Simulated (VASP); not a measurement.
Set up this calculation in VASP 6.6.1, as the native input.

| Quantity | Value |
| --- | --- |
| Task | single point |
| Functional | LDA |
| Potentials or basis | VASP PAW LDA potentials, release 64 (Na_pv, Ag) |
| Cutoff | 500 eV |
| k mesh | 12 × 12 × 12 |
| Occupations | fermi-dirac, width 0.05 eV |
| Spin | no spin polarisation |
| Dipole correction | no |
| Further INCAR settings | ALGO = Normal; EDIFF = 1e-06; NBANDS = 16 |

The structure of NaAg (rocksalt type) lies in POSCAR:

```
NaAg
1.0
    0.0000000000      2.8822804510      2.8822804510
    2.8822804510      0.0000000000      2.8822804510
    2.8822804510      2.8822804510      0.0000000000
Na Ag
1 1
Direct
    0.0000000000      0.0000000000      0.0000000000
    0.5000000000      0.5000000000      0.5000000000
```

The input as run:

INCAR

```
SYSTEM = NaAg
PREC = Accurate
ENCUT = 500
EDIFF = 1E-6
ISMEAR = -1
SIGMA = 0.05
LREAL = .FALSE.
LASPH = .TRUE.
NELM = 120
ALGO = Normal
ISIF = 2
LWAVE = .FALSE.
LCHARG = .FALSE.
GGA = CA
NBANDS = 16
GGA_COMPAT = .FALSE.
```

KPOINTS

```
Automatic mesh
0
G
  12 12 12
  0 0 0
```

Potentials or basis: VASP PAW LDA potentials, release 64 (Na_pv, Ag).

Launch:

```bash
$ cat potpaw_LDA.64/Na_pv/POTCAR potpaw_LDA.64/Ag/POTCAR > POTCAR
$ mpirun -np 1 vasp_std > vasp.out
```

It gave:

The pressure is 0.0 GPa. The band gap on the k mesh is zero (bands 9 and 10 overlap by 0.60 eV).

Run time: 33 s on 1 thread of Intel Xeon 8481C, on a shared host, peak memory 0.18 GiB.
